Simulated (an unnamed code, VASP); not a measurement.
**Ti in VASP and in the unnamed code**

```xyz
2
Lattice="2.9414 0.0000 0.0000 -1.4707 2.5473 0.0000 0.0000 0.0000 4.6282" Properties=species:S:1:pos:R:3 pbc="T T T"
Ti    0.0000    1.6982    3.4711
Ti    1.4707    0.8491    1.1570
```

Alike in both runs: functional PBE; k mesh 8 × 8 × 4; occupations gaussian, width 0.05 eV; no spin polarisation.

The unnamed code relaxed the structure, and its values are those at the end. VASP's run is a single point on that final structure, the one shown.

|  | VASP | unnamed code |
| --- | --- | --- |
| version | VASP 6.6.1 | unnamed code |
| potentials or method | VASP PAW PBE potentials, release 64 (Ti_sv) | scalar-relativistic, plane waves, PAW |
| plane-wave cutoff (eV) | 520 | 420 |
| valence electrons in the cell | 24 | 24 |

```csv
,VASP,unnamed code,unnamed code less VASP
pressure (GPa),-0.2,0.1,+0.28
```
